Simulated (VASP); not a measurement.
The system is Be2ZnO3.

```
CELL_PARAMETERS angstrom
2.93000 0.00000 0.00000
-1.46500 2.53745 0.00000
0.00000 0.00000 7.18000
ATOMIC_POSITIONS crystal
Be 0.33333 0.66667 0.36000
Be 0.66667 0.33333 0.67000
Zn 0.00000 0.00000 0.00000
O 0.33333 0.66667 0.59000
O 0.66667 0.33333 0.90000
O 0.00000 0.00000 0.27000
```

```yaml
Program: VASP 6.6.1
Task: relaxation of cell and atoms
Functional: PBE
Potentials_or_basis: VASP PAW PBE potentials, release 64 (Be, Zn, O)
Cutoff: 600 eV
k_mesh: 5 × 5 × 2
Occupations: gaussian, width 0.15 eV
Spin: no spin polarisation
```

At the start: pressure 1.4 GPa; volume 8.90 Å³/atom.

Where does the relaxation end?

Over 8 steps the energy falls by 75.7 meV/atom and the volume is 8.65 Å³/atom (-2.8 %); space group P3m1 (No. 156, to 0.1 Å) before and after.

Step by step:
```csv
step,energy change (eV),largest force (eV/Å),pressure (GPa),volume (Å³)
1,0.0000,3.0460,1.41,53.38
2,-0.2503,1.8736,-4.54,53.99
3,-0.3130,1.0882,-3.31,53.80
4,-0.4323,0.4038,-1.42,52.57
5,-0.4459,0.3420,-0.33,52.02
6,-0.4527,0.1265,0.21,51.87
7,-0.4527,0.1278,0.21,51.86
8,-0.4540,0.0761,-0.18,51.91
```

Final structure:
```
Be Zn O
1.0
     2.87243    0.00000    0.00000
    -1.43622    2.48760    0.00000
     0.00000    0.00000    7.26462
Be Zn O
2 1 3
Cartesian
  0.0000 1.6584 2.6261
  1.4362 0.8292 4.8011
  0.0000 0.0000 0.1157
  0.0000 1.6584 4.2446
  1.4362 0.8292 6.3960
  0.0000 0.0000 2.0847
```

Caveat: the k points lie up to 0.51 Å⁻¹ apart in the final cell; the relaxation stopped at a loose force limit of 0.08 eV/Å, so its end isn't a converged minimum.

Run time: the PBE cell relaxation behind this (6 atoms in its input) took 2 min (wall time) on one MPI rank of Intel Xeon (Emerald Rapids). Launch command: `mpirun -np 1 vasp_std > vasp.out`. The host was shared with other jobs, which can slow a run.
